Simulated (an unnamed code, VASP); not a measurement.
# SnO: VASP beside the unnamed code

```xyz
4
Lattice="3.8137 0.0000 0.0000 0.0000 3.8137 0.0000 0.0000 0.0000 4.8869" Properties=species:S:1:pos:R:3 pbc="T T T"
Sn    1.9068    0.0000    3.7367
Sn    0.0000    1.9068    1.1503
O     0.0000    0.0000    0.0000
O     1.9068    1.9068    0.0000
```

Alike in both runs: task relaxation of cell and atoms; functional RPBE; k mesh 7 × 7 × 6; occupations fermi-dirac, width 0.05 eV; no spin polarisation.

|  | VASP | unnamed code |
| --- | --- | --- |
| version | VASP 6.6.1 | unnamed code |
| potentials or method | VASP PAW PBE potentials, release 64 (Sn_d, O) | unnamed-code PAW |
| plane-wave cutoff (eV) | 600 | 420 |
| valence electrons in the cell | 40 | 40 |

|  | VASP | unnamed code | unnamed code less VASP |
| --- | --- | --- | --- |
| gap on the k mesh at the Fermi level, each at its own relaxed structure (eV) | 1.32 | 1.58 | +0.266 |
| relaxed volume (Å³/atom) | 20.91 | 21.66 | +0.745 |
| relaxed cell length with the largest relative difference (Å) | 5.463 | 5.659 | +0.1954 |

VASP's potentials were made for PBE, not for RPBE. One of these differences is far larger than is usual between the two programs; its cause wasn't traced.

Noted on VASP's run: the volume moved by over 15 %. Noted on the unnamed code's run: the volume moved by over 15 %; odd divisions of the mesh miss points on the zone boundary, where band edges often lie, so the gap on the mesh can be too wide; the plane-wave basis is chosen anew once the cell has moved, so the energies of steps on either side of that aren't comparable.

Time and hardware:

- unnamed code: 112 s of wall time on 2 threads of an Intel Xeon at 2.5 GHz (Skylake/Cascade Lake), started by `dft run input.yaml --threads 2 --pin off --max-ram 5120MiB --backend cpu --events-out ev --progress --plain --runs-dir out`.

Each time is that of a single run on a host shared with other jobs, which can slow it. The unnamed code's time covers its whole relaxation, of 20 steps. The unnamed code was a development build.
